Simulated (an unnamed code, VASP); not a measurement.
**WC in VASP and in the unnamed code**

```xyz
2
Lattice="2.9005 0.0000 0.0000 -1.4503 2.5119 0.0000 0.0000 0.0000 2.8290" Properties=species:S:1:pos:R:3 pbc="T T T"
W     0.0000    0.0000    0.0000
C     1.4503    0.8373    1.4145
```

Alike in both runs: task single point; functional PBE; k mesh 14 × 14 × 13; occupations fermi-dirac, width 0.05 eV; non-collinear spin, spin-orbit coupling.

|  | VASP | unnamed code |
| --- | --- | --- |
| version | VASP 6.6.1 | unnamed code |
| potentials or method | VASP PAW PBE potentials, release 64 (W_sv, C), cutoff 520 eV | all-electron LAPW |

The unnamed code gave:

```
pressure (GPa)                                                : 8.2
traceless stress, the component that is largest in VASP (GPa) : 0.45
```

Problem. Which values does VASP return?

Solution. Pressure (GPa): 10.3; traceless stress, the component that is largest in VASP (GPa): 0.54.

The unnamed code ran all-electron here, and VASP with PAW potentials.
